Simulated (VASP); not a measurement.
Crystal: InAs.

```
In As
1.0
     8.33407    0.00000    0.00000
     0.00000    4.74531    0.00000
     0.00000    0.00000    4.49316
In As
4 4
Direct
  0.75000 0.00000 0.35541
  0.00000 0.50000 0.00000
  0.25000 0.00000 0.64459
  0.50000 0.50000 0.00000
  0.75000 0.50000 0.64459
  0.00000 0.00000 0.00000
  0.25000 0.50000 0.35541
  0.50000 0.00000 0.00000
```

The cell was generated, and may not be a known phase.

```yaml
Program: VASP 6.6.1
Task: relaxation of cell and atoms
Functional: PBE
Potentials_or_basis: VASP PAW PBE potentials, release 64 (In_d, As)
Cutoff: 600 eV
k_mesh: 2 × 4 × 4
Occupations: gaussian, width 0.1 eV
Spin: no spin polarisation
```

At the start: pressure 17.3 GPa; volume 22.21 Å³/atom.

Question: How do energy, volume and symmetry change on relaxing?

Answer: Over 22 steps the energy falls by 484.9 meV/atom and the volume is 23.31 Å³/atom (+5.0 %); space group Pmma (No. 51, to 0.1 Å) before, Immm (No. 71, to 0.1 Å).

Step by step:
```
step  energy change (eV)  largest force (eV/Å)  pressure (GPa)  volume (Å³)
   1              0.0000                1.4173           17.26       177.69
   2             -1.9638                0.5017           -5.43       244.99
   3             -2.4981                0.8339           -1.05       217.12
   4             -2.4985                0.8229           -1.27       218.04
   5             -2.7079                0.8040           -1.12       213.70
   6             -3.1336                0.7543            0.17       200.28
   7             -2.9080                0.8231            8.87       171.68
   8             -3.1558                0.7920            3.56       185.53
   9             -3.2836                0.6683            2.63       186.67
  10             -3.5499                0.3718            0.51       189.80
  11             -3.7754                0.0748           -2.13       194.77
  12             -3.7717                0.1540           -1.26       193.10
  13             -3.7948                0.0969           -1.73       193.90
  14             -3.8448                0.0590           -0.89       190.07
  15             -3.8499                0.0792           -0.56       188.72
  16             -3.8703                0.0706           -0.13       187.23
  17             -3.8742                0.0646            0.18       186.29
  18             -3.8742                0.0638            0.22       186.18
  19             -3.8770                0.0563           -0.01       186.71
  20             -3.8780                0.0471           -0.30       187.42
  21             -3.8794                0.0411           -0.13       186.72
  22             -3.8795                0.0393           -0.08       186.50
```

Final structure:
```
CELL_PARAMETERS angstrom
9.78203 0.00000 0.00000
0.00000 5.72579 0.00000
0.00000 0.00000 3.32977
ATOMIC_POSITIONS crystal
In 0.75000 0.00000 0.51361
In 0.00000 0.50000 0.00000
In 0.25000 0.00000 0.48639
In 0.50000 0.50000 0.00000
As 0.75000 0.50000 0.50809
As 0.00000 0.00000 0.00000
As 0.25000 0.50000 0.49191
As 0.50000 0.00000 0.00000
```

Caveat: the k points lie up to 0.47 Å⁻¹ apart in the final cell, too coarse for converged energies and pressures of a metal; a cell axis changed by over 15 % at a fixed basis, so the end point is rough.

Run time: the PBE cell relaxation behind this (8 atoms in its input) took 33 min of wall time on one MPI rank of Intel Xeon 6975P-C (Granite Rapids). Launch command: `mpirun -np 1 vasp_std > vasp.out`. The host was shared with other jobs.
